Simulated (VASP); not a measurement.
# V (Im-3m) in VASP: further runs

V is run at these levels: LDA; tasks: single point, relaxation of cell and atoms.

All numbers are computed with VASP 6.6.1; they aren't measurements. Logs are shortened: lines on timing, memory, paths and dates and some standing lists are left out, and cuts for length are marked.

## 1. The cell of the first run

Symmetry: Im-3m, No. 229, cubic system. The conventional cell has a = 2.926 Å, b = 2.926 Å, c = 2.926 Å, α = 90.00°, β = 90.00°, γ = 90.00°. V (site symmetry m-3m) has 14 V at 2.53 to 2.93 Å within 3.3 Å.

## 2. Single point, LDA

File INCAR:

```
ALGO = Normal ; EDIFF = 1E-6
ENCUT = 500 ; GGA = CA
GGA_COMPAT = F ; ISIF = 2
ISMEAR = 0 ; LASPH = T
LCHARG = F ; LREAL = F
LWAVE = F ; NBANDS = 12
NELM = 120 ; PREC = Accurate
SIGMA = 0.1
```

File KPOINTS:

```
k-points
0
Gamma
  16 16 16
```

File POSCAR:

```
V
1.0
   -1.4628555117      1.4628555117      1.4628555117
    1.4628555117     -1.4628555117      1.4628555117
    1.4628555117      1.4628555117     -1.4628555117
V
1
Direct
    0.0000000000      0.0000000000      0.0000000000
```

Potentials or basis: VASP PAW LDA potentials, release 64 (V_sv).

Run with:

```
$ cat potpaw_LDA.64/V_sv/POTCAR > POTCAR
$ mpirun -np 1 vasp_std > vasp.out
```

OUTCAR:

```text
EDIFF = 1E-6
   ENCUT = 500
   GGA = CA
   ISIF = 2
   ISMEAR = 0
   LASPH = T
   LREAL = F
   NELM = 120
   PREC = Accurate

 ion  position               nearest neighbor table
   1  0.000  0.000  0.000-

  LATTYP: Found a body centered cubic cell.
 ALAT       =     2.9257110234

  Lattice vectors:

 A1 = (  -1.4628555117,   1.4628555117,   1.4628555117)
 A2 = (   1.4628555117,  -1.4628555117,   1.4628555117)
 A3 = (   1.4628555117,   1.4628555117,  -1.4628555117)

Analysis of symmetry for initial positions (statically):
=====================================================================
 Subroutine PRICEL returns:
 Original cell was already a primitive cell.

 Routine SETGRP: Setting up the symmetry group for a
 body centered cubic supercell.

 Subroutine GETGRP returns: Found 48 space group operations
 (whereof 48 operations were pure point group operations)
 out of a pool of 48 trial point group operations.

The static configuration has the point symmetry O_h .

Analysis of symmetry for dynamics (positions and initial velocities):
=====================================================================
 Subroutine PRICEL returns:
 Original cell was already a primitive cell.

 Routine SETGRP: Setting up the symmetry group for a
 body centered cubic supercell.

 Subroutine GETGRP returns: Found 48 space group operations
 (whereof 48 operations were pure point group operations)
 out of a pool of 48 trial point group operations.

The dynamic configuration has the point symmetry O_h .

 Subroutine INISYM returns: Found 48 space group operations
 (whereof 48 operations are pure point group operations),
 and found     1 'primitive' translations

----------------------------------------------------------------------------------------

                                     Primitive cell

  volume of cell :      12.5217

  direct lattice vectors                    reciprocal lattice vectors
    -1.462855512  1.462855512  1.462855512     0.000000000  0.341797256  0.341797256
     1.462855512 -1.462855512  1.462855512     0.341797256  0.000000000  0.341797256
     1.462855512  1.462855512 -1.462855512     0.341797256  0.341797256  0.000000000

  length of vectors
     2.533740070  2.533740070  2.533740070     0.483374315  0.483374315  0.483374315

  position of ions in fractional coordinates (direct lattice)
     0.000000000  0.000000000  0.000000000

  ion indices of the primitive-cell ions
   primitive index   ion index
                 1           1

----------------------------------------------------------------------------------------

 KPOINTS: k-points

Automatic generation of k-mesh.
 Grid dimensions read from file:
 generate k-points for:   16   16   16

 Generating k-lattice:

  Cartesian coordinates                     Fractional coordinates (reciprocal lattice)
     0.000000000  0.021362329  0.021362329     0.062500000  0.000000000  0.000000000
     0.021362329  0.000000000  0.021362329     0.000000000  0.062500000  0.000000000
     0.021362329  0.021362329  0.000000000     0.000000000  0.000000000  0.062500000

  Length of vectors
     0.030210895  0.030210895  0.030210895

  Shift w.r.t. Gamma in fractional coordinates (k-lattice)
     0.000000000  0.000000000  0.000000000

 Subroutine IBZKPT returns following result:
 ===========================================

 Found    145 irreducible k-points:

 Following reciprocal coordinates:
            Coordinates               Weight
  0.000000  0.000000  0.000000      1.000000
  0.062500  0.000000  0.000000     12.000000
  0.125000  0.000000  0.000000     12.000000
  0.187500  0.000000  0.000000     12.000000
  0.250000  0.000000  0.000000     12.000000
  0.312500  0.000000  0.000000     12.000000
[... 16 lines left out ...]
  0.187500  0.187500  0.000000     24.000000
  0.250000  0.187500  0.000000     48.000000
 [... further k-points ...]
   k-points           NKPTS =    145   k-points in BZ     NKDIM =    145   number of bands    NBANDS=     12
   number of dos      NEDOS =    301   number of ions     NIONS =      1
   total plane-waves  NPLWV =   5832
   dimension x,y,z NGX =    18 NGY =   18 NGZ =   18
   dimension x,y,z NGXF=    36 NGYF=   36 NGZF=   36
   ions per type =               1
   NGX,Y,Z   is equivalent  to a cutoff of  11.81, 11.81, 11.81 a.u.
   NGXF,Y,Z  is equivalent  to a cutoff of  23.62, 23.62, 23.62 a.u.
 SYSTEM =  unknown system
   PREC   = accura    normal or accurate (medium, high low for compatibility)
   ISTART =      0    job   : 0-new  1-cont  2-samecut
   ICHARG =      2    charge: 1-file 2-atom 10-const
   ISPIN  =      1    spin polarized calculation?
   LNONCOLLINEAR =      F non collinear calculations
   LSORBIT =      F    spin-orbit coupling
   LASPH  =      T    aspherical Exc in radial PAW
   ENCUT  =  500.0 eV  36.75 Ry    6.06 a.u.   4.62  4.62  4.62*2*pi/ulx,y,z
   NELM   =    120;   NELMIN=  2; NELMDL= -5     # of ELM steps
   EDIFF  = 0.1E-05   stopping-criterion for ELM
   LREAL  =      F    real-space projection
   EDIFFG = 0.1E-04   stopping-criterion for IOM
   NSW    =      0    number of steps for IOM
   IBRION =     -1    ionic relax: 0-MD 1-quasi-New 2-CG
   NFREE  =      0    steps in history (QN), initial steepest desc. (CG)
   ISIF   =      2    stress and relaxation
   ISYM   =      2    0-nonsym 1-usesym 2-fastsym
   POTIM  = 0.5000    time-step for ionic-motion
   TEBEG  =    0.0;   TEEND  =   0.0 temperature during run
   PSTRESS=    0.0 pullay stress
   NELECT =      13.0000    total number of electrons
   NUPDOWN=      -1.0000    fix difference up-down
   EMIN   =  10.00;   EMAX   =-10.00  energy-range for DOS
   EFERMI =   0.00;   METHOD = LEGACY
   ISMEAR =     0;   SIGMA  =   0.10  broadening in eV -4-tet -1-fermi 0-gaus
   EFERMI_NEDOS =   21; number of points for ismear=-14 and -15
   IALGO  =     38    algorithm
   IMIX   =      4    mixing-type and parameters
     AMIX     =   0.40;   BMIX     =  1.00
     AMIX_MAG =   1.60;   BMIX_MAG =  1.00
  volume/ion in A,a.u.               =      12.52        84.50
  Fermi-wavevector in a.u.,A,eV,Ry     =   1.657682  3.132564 37.387574  2.747909
  Thomas-Fermi vector in A             =   2.745393
   LORBIT       =      0    0 simple, 1 ext, 2 COOP (PROOUT), +10 PAW based schemes
   GGA     = CA    functional components
   LHFCALC =     F    Hartree Fock is set to
   AEXX    =    0.0000 exact exchange contribution
   IVDW    =     0    specifies the selected vdW correction
   LEPSILON=     F    determine dielectric tensor
   LRPA    =     F    only Hartree local field effects (RPA)
 non-spin polarized calculation
 Gauss-broadening in eV      SIGMA  =   0.10
  energy-cutoff  :      500.00
  volume of cell :       12.52
 maximum number of plane-waves:       330
   NGX =  9   NGY =  9   NGZ =  9

 number of electron      13.0000012 magnetization

 Free energy of the ion-electron system (eV)
  ---------------------------------------------------
  ext. energy  EPLUGINS =         0.00000000
  ---------------------------------------------------
  free energy    TOTEN  =        -9.95059911 eV

  energy without entropy =       -9.94204650  energy(sigma->0) =       -9.94632281

 E-fermi :  10.4386     XC(G=0): -13.6319

 val. band max:       10.4073840475   @ k =   0.3125   0.1250   0.1250
 cond. band min:      10.4505311659   @ k =  -0.4375  -0.4375   0.1875
 fundamental gap:      0.0431471183
 Fermi energy:        10.4385789117

 k-point     1 :       0.0000    0.0000    0.0000
  band No.  band energies     occupation
      1     -52.4556      2.00000
      2     -26.0214      2.00000
      3     -26.0214      2.00000
      4     -26.0214      2.00000
      5       3.7710      2.00000
      6      10.8276      0.00000
      7      10.8276      0.00000
      8      10.8276      0.00000
      9      13.0153      0.00000
     10      13.0153      0.00000
     11      31.5348      0.00000
     12      31.5348      0.00000

 k-point     2 :       0.0625    0.0000    0.0000
  band No.  band energies     occupation
      1     -52.4453      2.00000
      2     -26.0681      2.00000
      3     -26.0354      2.00000
      4     -26.0218      2.00000
      5       3.9406      2.00000
      6      10.7524      0.00001
      7      10.8121      0.00000
      8      10.9529      0.00000
      9      12.9274      0.00000
     10      13.0200      0.00000
     11      31.3145      0.00000
     12      31.5291      0.00000

 k-point     3 :       0.1250    0.0000    0.0000
  band No.  band energies     occupation
      1     -52.4157      2.00000
      2     -26.1998      2.00000
      3     -26.0750      2.00000
      4     -26.0230      2.00000
      5       4.4286      2.00000
      6      10.5439      0.13653
      7      10.7365      0.00003
      8      11.3188      0.00000
      9      12.7415      0.00000
     10      13.0377      0.00000
     11      30.5997      0.00000
     12      31.3607      0.00000
[... 286 lines left out ...]
 k-point    23 :       0.1875    0.1875    0.0000
  band No.  band energies     occupation
      1     -52.2528      2.00000
      2     -26.8128      2.00000
      3     -26.2931      2.00000
      4     -26.1045      2.00000
      5       7.1691      2.00000
      6       9.5758      2.00000
      7       9.8981      2.00000
      8      12.4984      0.00000
      9      13.4262      0.00000
     10      14.1028      0.00000
     11      26.5943      0.00000
     12      27.1263      0.00000

 k-point    24 :       0.2500    0.1875    0.0000
  band No.  band energies     occupation
      1     -52.2108      2.00000
      2     -26.9300      2.00000
      3     -26.3886      2.00000
      4     -26.1196      2.00000
      5       7.7159      2.00000
      6       9.3388      2.00000
      7       9.9619      2.00000
      8      12.6499      0.00000
      9      13.5208      0.00000
     10      15.1472      0.00000
     11      24.8221      0.00000
     12      26.0886      0.00000

 [... further k-points ...]

------------------------ aborting loop because EDIFF is reached ----------------------------------------

  FORCE on cell =-STRESS in cart. coord.  units (eV):
  Direction    XX          YY          ZZ          XY          YZ          ZX
  --------------------------------------------------------------------------------------
  -------------------------------------------------------------------------------------
  Total        0.0242027      0.0242027      0.0242027      0.0000000      0.0000000     -0.0000000
  in kB        3.0967722      3.0967722      3.0967722      0.0000000      0.0000000     -0.0000000
  external PRESSURE =       3.0967722 kB  Pullay stress =       0.0000000 kB

 VOLUME and BASIS-vectors are now :
 -----------------------------------------------------------------------------
  energy-cutoff  :      500.00
  volume of cell :       12.52
      direct lattice vectors                 reciprocal lattice vectors
    -1.462855512  1.462855512  1.462855512     0.000000000  0.341797256  0.341797256
     1.462855512 -1.462855512  1.462855512     0.341797256  0.000000000  0.341797256
     1.462855512  1.462855512 -1.462855512     0.341797256  0.341797256  0.000000000

 POSITION                                       TOTAL-FORCE (eV/Angst)
 -----------------------------------------------------------------------------------
      0.00000      0.00000      0.00000        -0.000000     -0.000000      0.000000
 -----------------------------------------------------------------------------------
    total drift:                                0.000000      0.000000      0.000000

  FREE ENERGIE OF THE ION-ELECTRON SYSTEM (eV)
  ---------------------------------------------------
  free  energy   TOTEN  =        -9.9505991131 eV

  energy  without entropy=       -9.9420465013  energy(sigma->0) =       -9.94632281
```

Wall time 11 s (1 thread of Intel Xeon 8481C, shared host); peak memory 0.13 GiB.

What came out:

- Free energy: -9.9506 eV
- Pressure: 0.3 GPa
- Band gap on the k mesh: zero (an odd number of electrons rules out a gap without spin polarisation)

## 3. Relaxation of cell and atoms, LDA

File INCAR:

```
PREC = Accurate
ENCUT = 500
EDIFF = 1E-7
ISMEAR = -1
SIGMA = 0.15
LREAL = False
LASPH = True
NELM = 120
ALGO = Normal
ISIF = 3
LWAVE = False
LCHARG = False
GGA = CA
IBRION = 2
NSW = 80
EDIFFG = -0.001
GGA_COMPAT = False
NELMIN = 4
```

File KPOINTS:

```
Automatic mesh
0
Gamma
  16 16 16
```

POSCAR is that of step 2.

Potentials or basis: VASP PAW LDA potentials, release 64 (V_sv).

Run with:

```
$ cat potpaw_LDA.64/V_sv/POTCAR > POTCAR
$ mpirun -np 1 vasp_std > vasp.out
```

Wall time 31 s (1 thread of Intel Xeon 8481C, shared host); peak memory 0.13 GiB.

It converged, with:

```yaml
Free_energy: -10.0076 eV
Relaxed_volume: 12.60 Å³/atom
Relaxed_cell: a = 2.539 Å, b = 2.539 Å, c = 2.539 Å, α = 109.47°, β = 109.47°, γ = 109.47°
Space_group_after_relaxing_to_0.1_Å: Im-3m (No. 229)
Energy_gained_by_relaxing: 0.3 meV/atom
Ionic_steps: 3
Pressure_after_relaxing: 0.0 GPa
Band_gap_on_the_k_mesh: zero (an odd number of electrons rules out a gap without spin polarisation)
```

The path:
```tsv
step	energy change (eV)	largest force (eV/Å)	pressure (GPa)	volume (Å³)
1	0.0000	0.0000	1.26	12.52
2	0.0002	0.0000	-1.68	12.70
3	-0.0003	0.0000	-0.01	12.60
```

Final structure:
```yaml
crystal:
  lattice:
    - [-1.46583, 1.46583, 1.46583]
    - [1.46583, -1.46583, 1.46583]
    - [1.46583, 1.46583, -1.46583]
  atoms:
    - { symbol: V, position: [0.00000, 0.00000, 0.00000] }
```

Levels at points of the mesh, in eV from the Fermi level:
| k point | band 3 | band 4 | band 5 | band 6 | band 7 | band 8 | band 9 | band 10 |
| --- | --- | --- | --- | --- | --- | --- | --- | --- |
| (0.00, 0.00, 0.00) | -36.50 | -36.50 | -6.69 | 0.36 | 0.36 | 0.36 | 2.53 | 2.53 |
| (0.50, 0.00, 0.00) | -36.86 | -36.52 | -3.45 | -1.33 | 1.96 | 2.56 | 2.94 | 4.47 |
| (0.50, 0.50, 0.50) | -37.28 | -37.28 | -3.37 | -3.37 | 4.03 | 4.03 | 4.03 | 10.82 |

The gap in the log of VASP goes by the Fermi energy; the results here count the filled bands.